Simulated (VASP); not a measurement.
A run of VASP 6.6.1 is set up as follows.

File INCAR:

```
PREC     = Accurate       # precision mode
ENCUT    = 750            # plane-wave cutoff, eV
EDIFF    = 1E-6           # SCF threshold, eV
ISMEAR   = 0              # smearing method
SIGMA    = 0.01           # smearing width, eV
LREAL    = F              # projectors in reciprocal space
LASPH    = T              # aspherical terms in the spheres
NELM     = 120            # most SCF steps
ALGO     = Normal         # electronic algorithm
ISIF     = 2              # what is computed and relaxed
LWAVE    = F              # write WAVECAR
LCHARG   = F              # write CHGCAR
GGA      = PS             # functional
NBANDS   = 17             # bands
GGA_COMPAT= F
```

The input KPOINTS:

```
regular mesh
0
Gamma
  4 4 4
```

POSCAR

```
LiHF2
1.0
    4.6837330000      0.0000000000      0.0000000000
    3.7647907467      2.7863426654      0.0000000000
    3.7647907467      1.2416366928      2.4944024880
Li H F
1 1 2
Direct
    0.0000000000      0.0000000000      0.0000000000
    0.5000000000      0.5000000000      0.5000000000
    0.4133020000      0.4133020000      0.4133020000
    0.5866980000      0.5866980000      0.5866980000
```

Potentials or basis: VASP PAW PBE potentials, release 64 (Li_sv, H, F).

Command:

```console
$ cat potpaw_PBE.64/Li_sv/POTCAR potpaw_PBE.64/H/POTCAR potpaw_PBE.64/F/POTCAR > POTCAR
$ mpirun -np 1 vasp_std > vasp.out
```

Task: What does it give for the largest force?

Result: 0.124 eV/Å.

Task: Estimate the pressure.

Result: 1.9 GPa.

Task: Predict the band gap on the k mesh.

Result: 8.28 eV (least direct gap 8.48 eV).

Forces on the atoms (eV/Å):
```
Li   0.000  0.000  0.000
H    0.000  0.000  0.000
F   -0.115 -0.038 -0.024
F    0.115  0.038  0.024
```

Caveat: the k points lie up to 0.63 Å⁻¹ apart; the PAW data sets were made with another functional, which shifts forces and pressure a little. A k mesh can miss the band edges.

Timing: the PBEsol single point behind this (4 atoms in its input) took 30 s of wall time on one MPI rank of Intel Xeon 8481C. The host was shared, so the time is rough.
